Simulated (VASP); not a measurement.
# MgTi24O48 (a cell with a defect) in VASP: single point with LDA

Aim: the single point of MgTi24O48 (a cell with a defect) with LDA.

All numbers are computed with VASP 6.6.1; they aren't measurements. Logs are shortened: lines on timing, memory, paths and dates and some standing lists are left out, and cuts for length are marked.

## Step 1: The cell of the first run

The cell holds a defect, 73 atoms: a = 9.183 Å, b = 9.183 Å, c = 8.817 Å, α = 90.00°, β = 90.00°, γ = 90.00°.

## Step 2: Single point, LDA

File INCAR:

```
SYSTEM = MgTi24O48
ALGO = Normal
EDIFF = 1E-6
ENCUT = 520
GGA = CA
GGA_COMPAT = .False.
ISIF = 2
ISMEAR = -1
ISYM = 0
LASPH = .True.
LCHARG = .False.
LREAL = Auto
LWAVE = .False.
NBANDS = 331
NELECT = 576.0
NELM = 120
PREC = Accurate
SIGMA = 0.05
```

File KPOINTS:

```
Automatic mesh
0
Gamma
  1 1 1
  0.25 0.25 0.25
```

File POSCAR:

```
MgTi24O48
1.0
    9.1828280000      0.0000000000      0.0000000000
    0.0000000000      9.1828280000      0.0000000000
    0.0000000000      0.0000000000      8.8166120000
Ti O Mg
24 48 1
Direct
    0.9999630000      0.9940580000      0.0068450000
    0.0035210000      0.0205180000      0.3336120000
    0.9996030000      0.9935190000      0.6602010000
    0.9969350000      0.5098990000      0.0063050000
    0.9930190000      0.4828510000      0.3328950000
    0.9965970000      0.5093530000      0.6596580000
    0.4948120000      0.9830350000      0.0002860000
    0.4925140000      0.0027480000      0.3324880000
    0.4947170000      0.9832650000      0.6646680000
    0.5018400000      0.5201550000      0.0018110000
    0.5040700000      0.5005910000      0.3339830000
    0.5016970000      0.5204440000      0.6661790000
    0.2600520000      0.2566070000      0.1622400000
    0.2598850000      0.2564490000      0.5039820000
    0.2104400000      0.2462190000      0.8329730000
    0.2437620000      0.7474900000      0.1720430000
    0.2433250000      0.7471330000      0.4950530000
    0.2428580000      0.7531320000      0.8333780000
    0.7366760000      0.2469060000      0.1624700000
    0.7364830000      0.2467700000      0.5042370000
    0.7861460000      0.2572090000      0.8334870000
    0.7532130000      0.7562490000      0.1714120000
    0.7528060000      0.7558650000      0.4944220000
    0.7537010000      0.7502950000      0.8330940000
    0.1456330000      0.1548450000      0.0083120000
    0.1522500000      0.1580410000      0.3331640000
    0.1459660000      0.1544140000      0.6581270000
    0.1467520000      0.6557080000      0.9983510000
    0.1485870000      0.6537210000      0.3332820000
    0.1469730000      0.6554550000      0.6681010000
    0.6441640000      0.1644180000      0.9880520000
    0.6452620000      0.1558150000      0.3331890000
    0.6437530000      0.1644910000      0.6783360000
    0.6478980000      0.6619160000      0.0023720000
    0.6510810000      0.6561660000      0.3331160000
    0.6476510000      0.6621490000      0.6639050000
    0.3527850000      0.3388900000      0.9881040000
    0.3512710000      0.3475890000      0.3332630000
    0.3523710000      0.3389770000      0.6784080000
    0.3489000000      0.8412690000      0.0025330000
    0.3454670000      0.8472530000      0.3333410000
    0.3486610000      0.8414890000      0.6640980000
    0.8505600000      0.3490070000      0.0083290000
    0.8443010000      0.3453720000      0.3332880000
    0.8509020000      0.3485730000      0.6581410000
    0.8495570000      0.8479640000      0.9983440000
    0.8479610000      0.8496850000      0.3331720000
    0.8497710000      0.8477160000      0.6681090000
    0.1004180000      0.4067460000      0.1649200000
    0.1003310000      0.4066530000      0.5013600000
    0.0885250000      0.4028070000      0.8333690000
    0.0970610000      0.9049810000      0.1684750000
    0.0970410000      0.9050910000      0.4978830000
    0.1009050000      0.9062210000      0.8333220000
    0.5962130000      0.4066280000      0.1642820000
    0.5964080000      0.4066230000      0.5021130000
    0.6088870000      0.4240090000      0.8328560000
    0.5996320000      0.9065440000      0.1686290000
    0.5997710000      0.9064380000      0.4979960000
    0.6000640000      0.9037190000      0.8330610000
    0.4001290000      0.0967820000      0.1643390000
    0.4003330000      0.0967750000      0.5021880000
    0.3876300000      0.0793980000      0.8335940000
    0.3967680000      0.5969600000      0.1684570000
    0.3968980000      0.5968540000      0.4978230000
    0.3964410000      0.5996570000      0.8334040000
    0.8962090000      0.0967540000      0.1651100000
    0.8961150000      0.0966680000      0.5015440000
    0.9080280000      0.1006100000      0.8330960000
    0.8994990000      0.5983250000      0.1685990000
    0.8994850000      0.5984250000      0.4979870000
    0.8956090000      0.5971710000      0.8331370000
    0.4982540000      0.2517350000      0.8331950000
```

Potentials or basis: VASP PAW LDA potentials, release 64 (Ti_sv, O, Mg).

Started as:

```sh
$ cat potpaw_LDA.64/Ti_sv/POTCAR potpaw_LDA.64/O/POTCAR potpaw_LDA.64/Mg/POTCAR > POTCAR
$ mpirun -np 1 vasp_std > vasp.out
```

OUTCAR:

```text
SYSTEM = MgTi24O48
   EDIFF = 1E-6
   ENCUT = 520
   GGA = CA
   ISIF = 2
   ISMEAR = -1
   ISYM = 0
   LASPH = .True.
   LREAL = Auto
   NELECT = 576.0
   NELM = 120
   PREC = Accurate

 ion  position               nearest neighbor table
   1  1.000  0.994  0.007-  52 1.87  46 1.93  67 1.93  54 1.96  25 1.99  69 2.00   2 2.89
   2  0.004  0.021  0.334-  26 1.86  68 1.91  67 1.92  53 1.99  52 2.00  47 2.12   3 2.89   1 2.89

   3  1.000  0.994  0.660-  53 1.87  48 1.92  68 1.94  54 1.96  27 2.00  69 2.00   2 2.89
   4  0.997  0.510  0.006-  70 1.87  28 1.92  49 1.94  72 1.96  43 2.00  51 2.00   5 2.89
   5  0.993  0.483  0.333-  44 1.86  49 1.91  50 1.91  70 1.99  71 2.00  29 2.12   4 2.89   6 2.89
[... 54 lines left out ...]
  59  0.600  0.906  0.498-   9 1.89   8 1.97  23 1.97
  60  0.600  0.904  0.833-   7 1.91   9 1.92  24 1.99
  61  0.400  0.097  0.164-   8 1.91  13 1.95   7 1.98
  62  0.400  0.097  0.502-   8 1.92  14 1.95   9 1.97
  63  0.388  0.079  0.834-  73 1.88   7 1.98   9 1.99  15 2.23
  64  0.397  0.597  0.168-  10 1.89  11 1.97  16 1.97
  65  0.397  0.597  0.498-  12 1.90  11 1.96  17 1.97
  66  0.396  0.600  0.833-  12 1.91  10 1.92  18 1.99
  67  0.896  0.097  0.165-   2 1.92   1 1.93  19 2.01
  68  0.896  0.097  0.502-   2 1.91   3 1.94  20 2.01
  69  0.908  0.101  0.833-  21 1.82   3 2.00   1 2.00
  70  0.899  0.598  0.169-   4 1.87  22 1.98   5 1.99
  71  0.899  0.598  0.498-   6 1.87  23 1.98   5 2.00
  72  0.896  0.597  0.833-  24 1.92   4 1.96   6 1.96
  73  0.498  0.252  0.833-  57 1.88  63 1.88  37 2.07  33 2.07  39 2.07  31 2.07  15 2.64  21 2.64
                            12 2.87   7 2.87   9 2.88  10 2.88

IMPORTANT INFORMATION: All symmetrisations will be switched off!
NOSYMM: (Re-)initialisation of all symmetry stuff for point group C_1.

----------------------------------------------------------------------------------------

                                     Primitive cell

  volume of cell :     743.4549

  direct lattice vectors                    reciprocal lattice vectors
     9.182828000  0.000000000  0.000000000     0.108898914  0.000000000  0.000000000
     0.000000000  9.182828000  0.000000000     0.000000000  0.108898914  0.000000000
     0.000000000  0.000000000  8.816612000     0.000000000  0.000000000  0.113422253

  length of vectors
     9.182828000  9.182828000  8.816612000     0.108898914  0.108898914  0.113422253

  position of ions in fractional coordinates (direct lattice)
     0.999963000  0.994058000  0.006845000
     0.003521000  0.020518000  0.333612000
     0.999603000  0.993519000  0.660201000
     0.996935000  0.509899000  0.006305000
     0.993019000  0.482851000  0.332895000
     0.996597000  0.509353000  0.659658000
[... 65 lines left out ...]
     0.895609000  0.597171000  0.833137000
     0.498254000  0.251735000  0.833195000

  ion indices of the primitive-cell ions
   primitive index   ion index
                 1           1
                 2           2
                 3           3
                 4           4
                 5           5
                 6           6
[... 65 lines left out ...]
                72          72
                73          73

----------------------------------------------------------------------------------------

 KPOINTS: Automatic mesh

Automatic generation of k-mesh.
 Grid dimensions read from file:
 generate k-points for:    1    1    1

 Generating k-lattice:

  Cartesian coordinates                     Fractional coordinates (reciprocal lattice)
     0.108898914  0.000000000  0.000000000     1.000000000  0.000000000  0.000000000
     0.000000000  0.108898914  0.000000000     0.000000000  1.000000000  0.000000000
     0.000000000  0.000000000  0.113422253     0.000000000  0.000000000  1.000000000

  Length of vectors
     0.108898914  0.108898914  0.113422253

  Shift w.r.t. Gamma in fractional coordinates (k-lattice)
     0.250000000  0.250000000  0.250000000

 Subroutine IBZKPT returns following result:
 ===========================================

 Found      4 irreducible k-points:

 Following reciprocal coordinates:
            Coordinates               Weight
  0.250000  0.250000  0.250000      2.000000
 -0.250000  0.250000  0.250000      2.000000
 -0.250000 -0.250000  0.250000      2.000000
  0.250000 -0.250000  0.250000      2.000000
   k-points           NKPTS =      4   k-points in BZ     NKDIM =      4   number of bands    NBANDS=    331
   number of dos      NEDOS =    301   number of ions     NIONS =     73
   total plane-waves  NPLWV = 343000
   dimension x,y,z NGX =    70 NGY =   70 NGZ =   70
   dimension x,y,z NGXF=   140 NGYF=  140 NGZF=  140
   ions per type =              24  48   1
   NGX,Y,Z   is equivalent  to a cutoff of  12.67, 12.67, 13.20 a.u.
   NGXF,Y,Z  is equivalent  to a cutoff of  25.35, 25.35, 26.40 a.u.
 SYSTEM =  MgTi24O48
   PREC   = accura    normal or accurate (medium, high low for compatibility)
   ISTART =      0    job   : 0-new  1-cont  2-samecut
   ICHARG =      2    charge: 1-file 2-atom 10-const
   ISPIN  =      1    spin polarized calculation?
   LNONCOLLINEAR =      F non collinear calculations
   LSORBIT =      F    spin-orbit coupling
   LASPH  =      T    aspherical Exc in radial PAW
   ENCUT  =  520.0 eV  38.22 Ry    6.18 a.u.  17.07 17.07 16.39*2*pi/ulx,y,z
   NELM   =    120;   NELMIN=  2; NELMDL= -5     # of ELM steps
   EDIFF  = 0.1E-05   stopping-criterion for ELM
   LREAL  =      T    real-space projection
   EDIFFG = 0.1E-04   stopping-criterion for IOM
   NSW    =      0    number of steps for IOM
   IBRION =     -1    ionic relax: 0-MD 1-quasi-New 2-CG
   NFREE  =      0    steps in history (QN), initial steepest desc. (CG)
   ISIF   =      2    stress and relaxation
   ISYM   =      0    0-nonsym 1-usesym 2-fastsym
   POTIM  = 0.5000    time-step for ionic-motion
   TEBEG  =    0.0;   TEEND  =   0.0 temperature during run
   PSTRESS=    0.0 pullay stress
   NELECT =     576.0000    total number of electrons
   NUPDOWN=      -1.0000    fix difference up-down
   EMIN   =  10.00;   EMAX   =-10.00  energy-range for DOS
   EFERMI =   0.00;   METHOD = LEGACY
   ISMEAR =    -1;   SIGMA  =   0.05  broadening in eV -4-tet -1-fermi 0-gaus
   EFERMI_NEDOS =   21; number of points for ismear=-14 and -15
   IALGO  =     38    algorithm
   IMIX   =      4    mixing-type and parameters
     AMIX     =   0.40;   BMIX     =  1.00
     AMIX_MAG =   1.60;   BMIX_MAG =  1.00
  volume/ion in A,a.u.               =      10.18        68.73
  Fermi-wavevector in a.u.,A,eV,Ry     =   1.503595  2.841382 30.760010  2.260797
  Thomas-Fermi vector in A             =   2.614684
   LORBIT       =      0    0 simple, 1 ext, 2 COOP (PROOUT), +10 PAW based schemes
   GGA     = CA    functional components
   LHFCALC =     F    Hartree Fock is set to
   AEXX    =    0.0000 exact exchange contribution
   IVDW    =     0    specifies the selected vdW correction
   LEPSILON=     F    determine dielectric tensor
   LRPA    =     F    only Hartree local field effects (RPA)
 non-spin polarized calculation
  energy-cutoff  :      520.00
  volume of cell :      743.45
 maximum number of plane-waves:     20027
 NGX is ok and might be reduce to    70

 number of electron     575.9999997 magnetization

 Free energy of the ion-electron system (eV)
  ---------------------------------------------------
  ext. energy  EPLUGINS =         0.00000000
  ---------------------------------------------------
  free energy    TOTEN  =      -722.42670034 eV

  energy without entropy =     -722.42670033  energy(sigma->0) =     -722.42670034

 E-fermi :   5.6085     XC(G=0): -12.0682

 val. band max:        4.5288006374   @ k =  -0.2500  -0.2500   0.2500
 cond. band min:       6.7180428161   @ k =  -0.2500  -0.2500   0.2500
 fundamental gap:      2.1892421787
 Fermi energy:         5.6084586865

 k-point     1 :       0.2500    0.2500    0.2500
  band No.  band energies     occupation
      1     -51.4001      2.00000
      2     -51.3996      2.00000
      3     -51.3729      2.00000
      4     -51.3717      2.00000
      5     -51.3547      2.00000
      6     -51.3543      2.00000
[... 1201 lines left out ...]
    299       7.1187      0.00000
    300       7.1252      0.00000
 [bands above 300 left out]

------------------------ aborting loop because EDIFF is reached ----------------------------------------

  FORCE on cell =-STRESS in cart. coord.  units (eV):
  Direction    XX          YY          ZZ          XY          YZ          ZX
  --------------------------------------------------------------------------------------
  -------------------------------------------------------------------------------------
  Total      -35.4575378    -26.2744445    -37.6833142      3.7173948      0.0005327     -0.1201939
  in kB      -76.4125210    -56.6225595    -81.2091650      8.0111458      0.0011480     -0.2590229
  external PRESSURE =     -71.4147485 kB  Pullay stress =       0.0000000 kB

 VOLUME and BASIS-vectors are now :
 -----------------------------------------------------------------------------
  energy-cutoff  :      520.00
  volume of cell :      743.45
      direct lattice vectors                 reciprocal lattice vectors
     9.182828000  0.000000000  0.000000000     0.108898914  0.000000000  0.000000000
     0.000000000  9.182828000  0.000000000     0.000000000  0.108898914  0.000000000
     0.000000000  0.000000000  8.816612000     0.000000000  0.000000000  0.113422253

 POSITION                                       TOTAL-FORCE (eV/Angst)
 -----------------------------------------------------------------------------------
      9.18249      9.12826      0.06035        -0.015427      0.028980     -0.047262
      0.03233      0.18841      2.94133        -0.008971     -0.050002     -0.004148
      9.17918      9.12331      5.82074        -0.007004      0.033889      0.028072
      9.15468      4.68231      0.05559         0.003076     -0.026087     -0.031395
      9.11872      4.43394      2.93501         0.014268      0.045806      0.012774
      9.15158      4.67730      5.81595         0.019124     -0.023272      0.037340
[... 65 lines left out ...]
      8.22422      5.48372      7.34545         0.042632     -0.002162     -0.005217
      4.57538      2.31164      7.34596         0.002544     -0.003880      0.002255
 -----------------------------------------------------------------------------------
    total drift:                                0.005768     -0.003647     -0.040799

  FREE ENERGIE OF THE ION-ELECTRON SYSTEM (eV)
  ---------------------------------------------------
  free  energy   TOTEN  =      -722.4267003360 eV

  energy  without entropy=     -722.4267003341  energy(sigma->0) =     -722.42670034
```

Wall time 2.2 h (1 thread of Intel Xeon 8259CL, shared host); peak memory 0.88 GiB.

Results:

```yaml
Free_energy: -722.4267 eV
Largest_force: 0.140 eV/Å
```

Forces in eV/Å, atoms in the order of the input:
```
Ti  -0.015  0.029 -0.047
Ti  -0.009 -0.050 -0.004
Ti  -0.007  0.034  0.028
Ti   0.003 -0.026 -0.031
Ti   0.014  0.046  0.013
Ti   0.019 -0.023  0.037
Ti  -0.020  0.038  0.022
Ti   0.015  0.000  0.009
Ti  -0.016  0.027  0.016
Ti   0.025 -0.037 -0.011
Ti  -0.026  0.011 -0.015
Ti   0.023 -0.044 -0.020
Ti  -0.022 -0.011 -0.003
Ti  -0.026 -0.012 -0.004
Ti   0.115 -0.019  0.012
Ti   0.001 -0.008 -0.029
Ti   0.021 -0.006  0.023
Ti   0.031 -0.007 -0.003
Ti   0.010  0.014  0.003
Ti   0.017  0.016 -0.009
Ti  -0.111  0.016 -0.019
Ti  -0.009  0.009 -0.016
Ti   0.008  0.002  0.035
Ti  -0.038  0.010  0.007
O    0.016  0.020 -0.008
O    0.021 -0.005  0.005
O   -0.003  0.028  0.008
O    0.023  0.012  0.007
O    0.017  0.023 -0.004
O    0.014  0.009  0.011
O   -0.050  0.077 -0.062
O    0.027  0.011  0.001
O   -0.035  0.071  0.059
O    0.031  0.012 -0.007
O    0.005  0.016  0.000
O    0.035  0.005  0.016
O    0.036 -0.073 -0.061
O   -0.028 -0.010 -0.008
O    0.053 -0.076  0.061
O   -0.035 -0.008 -0.016
O   -0.007 -0.018  0.000
O   -0.029 -0.011  0.003
O    0.006 -0.031  0.000
O   -0.024  0.003 -0.010
O   -0.016 -0.020  0.006
O   -0.009 -0.005 -0.001
O   -0.012 -0.026 -0.001
O   -0.021 -0.007 -0.002
O   -0.028  0.016  0.010
O   -0.025  0.015 -0.002
O   -0.083  0.036 -0.008
O   -0.020  0.032  0.024
O   -0.020  0.018 -0.008
O   -0.043  0.002  0.003
O   -0.032  0.014  0.017
O   -0.043  0.018 -0.003
O   -0.120 -0.060  0.008
O   -0.033 -0.004 -0.002
O   -0.040  0.003 -0.019
O   -0.021 -0.011 -0.007
O    0.038 -0.019  0.003
O    0.030 -0.011 -0.016
O    0.125  0.062 -0.012
O    0.036 -0.005  0.020
O    0.028  0.002  0.006
O    0.021  0.011  0.002
O    0.025 -0.017  0.005
O    0.025 -0.022 -0.010
O    0.081 -0.035  0.009
O    0.017 -0.013  0.010
O    0.017 -0.026 -0.018
O    0.043 -0.002 -0.005
Mg   0.003 -0.004  0.002
```

Caveat: the cell carries a net charge on a neutralising background, which shifts energy and pressure; the cell is charged against a uniform background, so pressure and absolute levels hang on convention.
